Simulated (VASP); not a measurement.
# HO2 (P4_2/mnm) in VASP: single point with PBE

Aim: the single point of HO2 with PBE.

Everything below comes from runs of VASP 6.6.1. Logs are shortened: lines on timing, memory, paths and dates and some standing lists are left out, and cuts for length are marked.

### Step 1. The cell of the first run

The structure is tetragonal, space group P4_2/mnm (No. 136). Conventional cell: a = 4.138 Å, b = 4.138 Å, c = 2.669 Å, α = 90.00°, β = 90.00°, γ = 90.00°. O (site symmetry m2m) has 3 H at 1.67 to 1.91 Å and 1 O at 2.02 Å within 2.2 Å. Within 2.2 Å of H (site symmetry mmm) lie 6 O at 1.67 to 1.91 Å.

### Step 2. Single point, PBE

Input file POSCAR:

```
HO2
1.0
    4.1382870000      0.0000000000      0.0000000000
    0.0000000000      4.1382870000      0.0000000000
    0.0000000000      0.0000000000      2.6686990000
O H
4 2
Direct
    0.3270000000      0.3270000000      0.0000000000
    0.1730000000      0.8270000000      0.5000000000
    0.6730000000      0.6730000000      0.0000000000
    0.8270000000      0.1730000000      0.5000000000
    0.0000000000      0.0000000000      0.0000000000
    0.5000000000      0.5000000000      0.5000000000
```

Input file INCAR.step1:

```
  PREC = Accurate
  ENCUT = 520
  EDIFF = 1E-7
  ISMEAR = 0
  SIGMA = 0.1218
  LREAL = False
  LASPH = True
  NELM = 60
  ALGO = Normal
  ISIF = 2
  LWAVE = False
  LCHARG = True
  GGA = PE
  NBANDS = 22
```

Input file KPOINTS.step1:

```
Automatic mesh
0
Gamma
  8 8 12
```

Input file INCAR.step2:

```
  PREC = Accurate
  ENCUT = 520
  EDIFF = 1E-7
  ISMEAR = -5
  SIGMA = 0.1218
  LREAL = False
  LASPH = True
  NELM = 60
  ALGO = Normal
  ISIF = 2
  LWAVE = False
  LCHARG = False
  GGA = PE
  LORBIT = 10
  NEDOS = 2001
  ICHARG = 11
```

Input file KPOINTS.step2:

```
Automatic mesh
0
Gamma
  12 12 18
```

Potentials or basis: VASP PAW PBE potentials, release 64 (O, H).

The run is started by

```
> cat potpaw_PBE.64/O/POTCAR potpaw_PBE.64/H/POTCAR > POTCAR
> cp INCAR.step1 INCAR
> cp KPOINTS.step1 KPOINTS
> mpirun -np 1 vasp_std > vasp.out
> cp INCAR.step2 INCAR
> cp KPOINTS.step2 KPOINTS
> mpirun -np 1 vasp_std > vasp.out
```

OUTCAR:

```text
PREC = Accurate
   ENCUT = 520
   EDIFF = 1E-7
   ISMEAR = -5
   LREAL = False
   LASPH = True
   NELM = 60
   ISIF = 2
   GGA = PE
   LORBIT = 10
   ICHARG = 11

 ion  position               nearest neighbor table
   1  0.327  0.327  0.000-
   2  0.173  0.827  0.500-
   3  0.673  0.673  0.000-
   4  0.827  0.173  0.500-
   5  0.000  0.000  0.000-
   6  0.500  0.500  0.500-

  LATTYP: Found a simple tetragonal cell.
 ALAT       =     4.1382870000
 C/A-ratio  =     0.6448801159

  Lattice vectors:

 A1 = (   4.1382870000,   0.0000000000,   0.0000000000)
 A2 = (   0.0000000000,   4.1382870000,   0.0000000000)
 A3 = (   0.0000000000,   0.0000000000,   2.6686990000)

Analysis of symmetry for initial positions (statically):
=====================================================================
 Subroutine PRICEL returns:
 Original cell was already a primitive cell.

 Routine SETGRP: Setting up the symmetry group for a
 simple tetragonal supercell.

 Subroutine GETGRP returns: Found 16 space group operations
 (whereof  8 operations were pure point group operations)
 out of a pool of 16 trial point group operations.

The static configuration has the point symmetry D_2h.
 The point group associated with its full space group is D_4h.

Analysis of symmetry for dynamics (positions and initial velocities):
=====================================================================
 Subroutine PRICEL returns:
 Original cell was already a primitive cell.

 Routine SETGRP: Setting up the symmetry group for a
 simple tetragonal supercell.

 Subroutine GETGRP returns: Found 16 space group operations
 (whereof  8 operations were pure point group operations)
 out of a pool of 16 trial point group operations.

The dynamic configuration has the point symmetry D_2h.
 The point group associated with its full space group is D_4h.

 Subroutine INISYM returns: Found 16 space group operations
 (whereof  8 operations are pure point group operations),
 and found     1 'primitive' translations

----------------------------------------------------------------------------------------

                                     Primitive cell

  volume of cell :      45.7026

  direct lattice vectors                    reciprocal lattice vectors
     4.138287000  0.000000000  0.000000000     0.241645879  0.000000000  0.000000000
     0.000000000  4.138287000  0.000000000     0.000000000  0.241645879  0.000000000
     0.000000000  0.000000000  2.668699000     0.000000000  0.000000000  0.374714421

  length of vectors
     4.138287000  4.138287000  2.668699000     0.241645879  0.241645879  0.374714421

  position of ions in fractional coordinates (direct lattice)
     0.327000000  0.327000000  0.000000000
     0.173000000  0.827000000  0.500000000
     0.673000000  0.673000000  0.000000000
     0.827000000  0.173000000  0.500000000
     0.000000000  0.000000000  0.000000000
     0.500000000  0.500000000  0.500000000

  ion indices of the primitive-cell ions
   primitive index   ion index
                 1           1
                 2           2
                 3           3
                 4           4
                 5           5
                 6           6

----------------------------------------------------------------------------------------

 KPOINTS: Automatic mesh

Automatic generation of k-mesh.
 Grid dimensions read from file:
 generate k-points for:   12   12   18

 Generating k-lattice:

  Cartesian coordinates                     Fractional coordinates (reciprocal lattice)
     0.020137157  0.000000000  0.000000000     0.083333333  0.000000000  0.000000000
     0.000000000  0.020137157  0.000000000     0.000000000  0.083333333  0.000000000
     0.000000000  0.000000000  0.020817468     0.000000000  0.000000000  0.055555556

  Length of vectors
     0.020137157  0.020137157  0.020817468

  Shift w.r.t. Gamma in fractional coordinates (k-lattice)
     0.000000000  0.000000000  0.000000000

 TETIRR: Found   3888 inequivalent tetrahedra from    15552

 Subroutine IBZKPT returns following result:
 ===========================================

 Found    280 irreducible k-points:

 Following reciprocal coordinates:
            Coordinates               Weight
  0.000000  0.000000  0.000000      1.000000
  0.083333  0.000000  0.000000      4.000000
  0.166667  0.000000  0.000000      4.000000
  0.250000  0.000000  0.000000      4.000000
  0.333333  0.000000  0.000000      4.000000
  0.416667  0.000000  0.000000      4.000000
[... 16 lines left out ...]
  0.333333  0.333333  0.000000      4.000000
  0.416667  0.333333  0.000000      8.000000
 [... further k-points ...]
   k-points           NKPTS =    280   k-points in BZ     NKDIM =    280   number of bands    NBANDS=     17
   number of dos      NEDOS =   2001   number of ions     NIONS =      6
   total plane-waves  NPLWV =  20480
   dimension x,y,z NGX =    32 NGY =   32 NGZ =   20
   dimension x,y,z NGXF=    64 NGYF=   64 NGZF=   40
   ions per type =               4   2
   NGX,Y,Z   is equivalent  to a cutoff of  12.86, 12.86, 12.46 a.u.
   NGXF,Y,Z  is equivalent  to a cutoff of  25.71, 25.71, 24.92 a.u.
 SYSTEM =  unknown system
   PREC   = accura    normal or accurate (medium, high low for compatibility)
   ISTART =      0    job   : 0-new  1-cont  2-samecut
   ICHARG =     11    charge: 1-file 2-atom 10-const
   ISPIN  =      1    spin polarized calculation?
   LNONCOLLINEAR =      F non collinear calculations
   LSORBIT =      F    spin-orbit coupling
   LASPH  =      T    aspherical Exc in radial PAW
   ENCUT  =  520.0 eV  38.22 Ry    6.18 a.u.   7.69  7.69  4.96*2*pi/ulx,y,z
   NELM   =     60;   NELMIN=  2; NELMDL=  0     # of ELM steps
   EDIFF  = 0.1E-06   stopping-criterion for ELM
   LREAL  =      F    real-space projection
   EDIFFG = 0.1E-05   stopping-criterion for IOM
   NSW    =      0    number of steps for IOM
   IBRION =     -1    ionic relax: 0-MD 1-quasi-New 2-CG
   NFREE  =      0    steps in history (QN), initial steepest desc. (CG)
   ISIF   =      2    stress and relaxation
   ISYM   =      2    0-nonsym 1-usesym 2-fastsym
   POTIM  = 0.5000    time-step for ionic-motion
   TEBEG  =    0.0;   TEEND  =   0.0 temperature during run
   PSTRESS=    0.0 pullay stress
   NELECT =      26.0000    total number of electrons
   NUPDOWN=      -1.0000    fix difference up-down
   EMIN   =  10.00;   EMAX   =-10.00  energy-range for DOS
   EFERMI =   0.00;   METHOD = LEGACY
   ISMEAR =    -5;   SIGMA  =   0.12  broadening in eV -4-tet -1-fermi 0-gaus
   EFERMI_NEDOS =   21; number of points for ismear=-14 and -15
   IALGO  =     38    algorithm
   IMIX   =      4    mixing-type and parameters
     AMIX     =   0.40;   BMIX     =  1.00
     AMIX_MAG =   1.60;   BMIX_MAG =  1.00
  volume/ion in A,a.u.               =       7.62        51.40
  Fermi-wavevector in a.u.,A,eV,Ry     =   1.356498  2.563409 25.035884  1.840086
  Thomas-Fermi vector in A             =   2.483496
   LORBIT       =     10    0 simple, 1 ext, 2 COOP (PROOUT), +10 PAW based schemes
   GGA     = PE    functional components
   LHFCALC =     F    Hartree Fock is set to
   AEXX    =    0.0000 exact exchange contribution
   IVDW    =     0    specifies the selected vdW correction
   LEPSILON=     F    determine dielectric tensor
   LRPA    =     F    only Hartree local field effects (RPA)
 non-spin polarized calculation
 Fermi weights with tetrahedron method with Bloechl corrections
  energy-cutoff  :      520.00
  volume of cell :       45.70
 maximum number of plane-waves:      1266
 NGX is ok and might be reduce to    32

 number of electron      25.9999998 magnetization

 Free energy of the ion-electron system (eV)
  ---------------------------------------------------
  ext. energy  EPLUGINS =         0.00000000
  ---------------------------------------------------
  free energy    TOTEN  =       -17.70578316 eV

  energy without entropy =      -17.70578316  energy(sigma->0) =      -17.70578316

 E-fermi :  -0.1468     XC(G=0): -10.6954

 val. band max:       -0.1070102308   @ k =   0.4167   0.0000   0.0556
 cond. band min:      -0.1743745727   @ k =   0.5000   0.0833   0.2778
 fundamental gap:     -0.0673643419
 Fermi energy:        -0.1468324367

 k-point     1 :       0.0000    0.0000    0.0000
  band No.  band energies     occupation
      1     -19.5791      2.00000
      2     -16.8651      2.00000
      3     -16.1064      2.00000
      4     -16.1064      2.00000
      5      -6.5206      2.00000
      6      -3.3998      2.00000
[... 9 lines left out ...]
     16       1.0507      0.00000
     17       4.2710      0.00000

 k-point     2 :       0.0833    0.0000    0.0000
  band No.  band energies     occupation
      1     -19.5479      2.00000
      2     -16.9684      2.00000
      3     -16.0966      2.00000
      4     -16.0561      2.00000
      5      -6.4807      2.00000
      6      -3.3941      2.00000
[... 9 lines left out ...]
     16       1.0289      0.00000
     17       4.3656      0.00000

 k-point     3 :       0.1667    0.0000    0.0000
  band No.  band energies     occupation
      1     -19.4549      2.00000
      2     -17.2152      2.00000
      3     -16.0680      2.00000
      4     -15.9628      2.00000
      5      -6.3669      2.00000
      6      -3.6099      2.00000
[... 9 lines left out ...]
     16       0.9643      0.00000
     17       4.6077      0.00000

 k-point     4 :       0.2500    0.0000    0.0000
  band No.  band energies     occupation
      1     -19.3025      2.00000
      2     -17.5292      2.00000
      3     -16.0248      2.00000
      4     -15.8877      2.00000
      5      -6.1925      2.00000
      6      -4.1160      2.00000
[... 9 lines left out ...]
     16       0.8591      0.00000
     17       4.9203      0.00000

 k-point     5 :       0.3333    0.0000    0.0000
  band No.  band energies     occupation
      1     -19.0949      2.00000
      2     -17.8701      2.00000
      3     -15.9722      2.00000
      4     -15.8491      2.00000
      5      -5.9690      2.00000
      6      -4.5866      2.00000
[... 9 lines left out ...]
     16       0.7169      0.00000
     17       5.2439      0.00000

 k-point     6 :       0.4167    0.0000    0.0000
  band No.  band energies     occupation
      1     -18.8383      2.00000
      2     -18.2132      2.00000
      3     -15.9185      2.00000
      4     -15.8468      2.00000
      5      -5.6997      2.00000
      6      -5.0103      2.00000
[... 9 lines left out ...]
     16       0.5440      0.00000
     17       5.5396      0.00000
[... 281 lines left out ...]
 k-point    21 :       0.4167    0.2500    0.0000
  band No.  band energies     occupation
      1     -18.6470      2.00000
      2     -18.1493      2.00000
      3     -16.2000      2.00000
      4     -16.0133      2.00000
      5      -5.3019      2.00000
      6      -4.7156      2.00000
[... 9 lines left out ...]
     16       0.6721      0.00000
     17       5.4583      0.00000

 k-point    22 :       0.5000    0.2500    0.0000
  band No.  band energies     occupation
      1     -18.4009      2.00000
      2     -18.4009      2.00000
      3     -16.1132      2.00000
      4     -16.1132      2.00000
      5      -5.0110      2.00000
      6      -5.0110      2.00000
[... 9 lines left out ...]
     16       0.4901      0.00000
     17       5.6343      0.00000

 k-point    23 :       0.3333    0.3333    0.0000
  band No.  band energies     occupation
      1     -18.7064      2.00000
      2     -18.0004      2.00000
      3     -16.3142      2.00000
      4     -16.0219      2.00000
      5      -5.3237      2.00000
      6      -4.4473      2.00000
[... 9 lines left out ...]
     16       0.7710      0.00000
     17       5.3584      0.00000

 k-point    24 :       0.4167    0.3333    0.0000
  band No.  band energies     occupation
      1     -18.5177      2.00000
      2     -18.1395      2.00000
      3     -16.3092      2.00000
      4     -16.1372      2.00000
      5      -5.0550      2.00000
      6      -4.5730      2.00000
[... 9 lines left out ...]
     16       0.6713      0.00000
     17       5.4407      0.00000

 [... further k-points ...]

------------------------ aborting loop because EDIFF is reached ----------------------------------------

  FORCE on cell =-STRESS in cart. coord.  units (eV):
  Direction    XX          YY          ZZ          XY          YZ          ZX
  --------------------------------------------------------------------------------------
  -------------------------------------------------------------------------------------
  Total       -4.9359543     -4.9359543     -6.4998328     -0.0000000      0.0000000      0.0000000
  in kB     -173.0377681   -173.0377681   -227.8620311     -0.0000000      0.0000000      0.0000000
  external PRESSURE =    -191.3125224 kB  Pullay stress =       0.0000000 kB

 VOLUME and BASIS-vectors are now :
 -----------------------------------------------------------------------------
  energy-cutoff  :      520.00
  volume of cell :       45.70
      direct lattice vectors                 reciprocal lattice vectors
     4.138287000  0.000000000  0.000000000     0.241645879  0.000000000  0.000000000
     0.000000000  4.138287000  0.000000000     0.000000000  0.241645879  0.000000000
     0.000000000  0.000000000  2.668699000     0.000000000  0.000000000  0.374714421

 POSITION                                       TOTAL-FORCE (eV/Angst)
 -----------------------------------------------------------------------------------
      1.35322      1.35322      0.00000         2.143926      2.143926      0.000000
      0.71592      3.42236      1.33435        -2.143926      2.143926      0.000000
      2.78507      2.78507      0.00000        -2.143926     -2.143926      0.000000
      3.42236      0.71592      1.33435         2.143926     -2.143926      0.000000
      0.00000      0.00000      0.00000        -0.000000      0.000000      0.000000
      2.06914      2.06914      1.33435        -0.000000      0.000000      0.000000
 -----------------------------------------------------------------------------------
    total drift:                                0.000000      0.000000     -0.000000

  FREE ENERGIE OF THE ION-ELECTRON SYSTEM (eV)
  ---------------------------------------------------
  free  energy   TOTEN  =       -17.7057831633 eV

  energy  without entropy=      -17.7057831633  energy(sigma->0) =      -17.70578316

 total charge

# of ion       s       p       d       tot
------------------------------------------
    1        1.637   2.997   0.000   4.634
    2        1.637   2.997   0.000   4.634
    3        1.637   2.997   0.000   4.634
    4        1.637   2.997   0.000   4.634
    5        0.279   0.027   0.000   0.306
    6        0.279   0.027   0.000   0.306
--------------------------------------------------
tot          7.105  12.043   0.000  19.148
```

It took 3.4 min on 1 thread of Oxide Virtual Turin-like, shared host; peak memory 0.24 GiB.

What came out:

- Valence electrons inside the program's atomic spheres: O 4.63; H 0.31
